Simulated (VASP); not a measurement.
Write the native input for VASP 6.6.1 that does the following.

```yaml
Task: electric field gradients
Functional: PBE
Potentials_or_basis: VASP PAW PBE potentials, release 64 (H)
Cutoff: 520 eV
k_mesh: 20 × 20 × 20
Occupations: fermi-dirac, width 0.05 eV
Spin: no spin polarisation
Dipole_correction: no
Further_INCAR_settings: ALGO = Normal; EDIFF = 1e-08; NBANDS = 6
```

The structure of H lies in POSCAR:

```
H
1.0
   -0.9126634929      0.9126634929      0.9126634929
    0.9126634929     -0.9126634929      0.9126634929
    0.9126634929      0.9126634929     -0.9126634929
H
1
Direct
    0.0000000000      0.0000000000      0.0000000000
```

This cell differs from its parent crystal: volume scaled by 1.025.

One way to write it, as run:

INCAR

```
PREC     = Accurate       # precision mode
ENCUT    = 520            # plane-wave cutoff, eV
EDIFF    = 1E-8           # SCF threshold, eV
ISMEAR   = -1             # smearing method
SIGMA    = 0.05           # smearing width, eV
LREAL    = F              # projectors in reciprocal space
LASPH    = T              # aspherical terms in the spheres
NELM     = 100            # most SCF steps
ALGO     = Normal         # electronic algorithm
ISIF     = 2              # what is computed and relaxed
LWAVE    = F              # write WAVECAR
LCHARG   = F              # write CHGCAR
GGA      = PE             # functional
LEFG     = T            
NBANDS   = 6              # bands
```

KPOINTS

```
regular mesh
0
Gamma
  20 20 20
```

Potentials or basis: VASP PAW PBE potentials, release 64 (H).

Run with:

```sh
$ cat potpaw_PBE.64/H/POTCAR > POTCAR
$ mpirun -np 1 vasp_std > vasp.out
```

Results of the run:

```json
{
  "Pressure": "-3.1 GPa"
}
```

Caveat: without QUAD_EFG the Cq values of the log hold for a quadrupole moment of 1 mb, not for the nuclei.

Wall time 2.8 s on 1 thread of AMD EPYC 9R45 96-Core Processor (Zen 5), on a shared host, peak memory 0.07 GiB.
